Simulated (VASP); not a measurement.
AlInAsP3: single point with PBE

Crystal: AlInAsP3.

```
Al In P As
1.0
     5.13891    0.00000    0.00000
     0.00000    5.13891    0.00000
     0.00000    0.00000    5.65967
Al In P As
1 1 3 1
Direct
  0.00000 0.00000 0.75217
  0.50000 0.50000 0.67107
  0.00000 0.00000 0.03047
  0.50000 0.50000 0.98261
  0.50000 0.50000 0.28647
  0.00000 0.00000 0.30623
```

The cell was generated, and may not be a known phase.

| Property | Result |
| --- | --- |
| Program | VASP 6.6.1 |
| Task | single point |
| Functional | PBE |
| Potentials or basis | VASP PAW PBE potentials, release 64 (Al, In_d, P, As) |
| Cutoff | 500 eV |
| k mesh | 4 × 4 × 4 |
| Occupations | gaussian, width 0.1 eV |
| Spin | no spin polarisation |
| Dipole correction | no |
| Further INCAR settings | ALGO = Normal; EDIFF = 1e-06; NBANDS = 27 |

- Pressure: 63.9 GPa
- Largest force: 41.423 eV/Å
- Band gap on the k mesh: zero (bands 18 and 19 overlap by 2.35 eV)

Forces on the atoms (eV/Å):
```
Al    0.000   0.000 -31.347
In    0.000   0.000 -20.419
P     0.000   0.000 -10.262
P     0.000   0.000  12.169
P     0.000   0.000   8.435
As    0.000   0.000  41.423
```

Stress tensor (GPa, compression positive):
```
 -1.73   0.00   0.00
  0.00  -1.73   0.00
  0.00   0.00 195.06
```

Levels at points of the mesh, in eV from the Fermi level:
```csv
k point,band 16,band 17,band 18,band 19,band 20,band 21
"(0.00, 0.00, 0.00)",-0.77,-0.77,0.74,0.74,1.58,1.58
"(0.50, 0.00, 0.00)",-0.23,-0.14,-0.04,0.37,0.96,1.32
"(0.50, 0.50, 0.00)",-1.42,-1.42,-0.30,-0.30,1.93,1.93
"(0.00, 0.00, 0.50)",-2.74,-2.74,-1.19,0.17,0.17,1.22
"(0.50, 0.00, 0.50)",-2.34,-1.97,-1.56,-1.24,-0.06,0.14
"(0.50, 0.50, 0.50)",-2.91,-2.91,-0.02,0.03,0.63,0.63
```

Wall time 56 s on 1 thread of AMD EPYC 7R13 Processor (Zen 3), with other jobs on the host, peak memory 0.25 GiB.

Caveat: atoms lie so close that the PAW spheres overlap strongly, which falsifies energies and pressures; the stress differs along the axes, from -2 to 195 GPa; spin-orbit coupling is left out, which moves the levels of the heavy elements; forces of over 1 eV/Å act on the atoms, so gaps and moduli don't describe the material at rest.
